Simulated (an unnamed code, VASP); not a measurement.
# Al2O3 in VASP and in the unnamed code

```xyz
5
Lattice="2.9755 0.0000 0.0000 -1.4878 2.5769 0.0000 0.0000 0.0000 7.3139" Properties=species:S:1:pos:R:3 pbc="T T T"
Al    0.0000    0.0000    1.9889
Al    0.0000    0.0000    5.3250
O     0.0000    1.7179    1.3936
O     1.4878    0.8590    5.9204
O     0.0000    0.0000    3.6570
```

Alike in both runs: functional PBEsol; dispersion D3(BJ); k mesh 12 × 12 × 4; no spin polarisation.

The unnamed code relaxed the structure, and its values are those at the end. VASP's run is a single point on that final structure, the one shown.

```csv
,VASP,unnamed code
version,VASP 6.6.1,unnamed code
potentials or method,"VASP PAW PBE potentials, release 64 (Al, O), cutoff 520 eV","plane waves, PAW"
occupations,"gaussian, width 0.01 eV",fixed
valence electrons in the cell,24,24
```

VASP gave:

- pressure (GPa): 0.3
- rms of the force components (eV/Å): 0.035

**Question.** What did the unnamed code give for the same quantities?

**Answer.** Pressure (GPa): 0.0; rms of the force components (eV/Å): 0.002.

VASP's potentials were made for PBE, not for PBEsol.
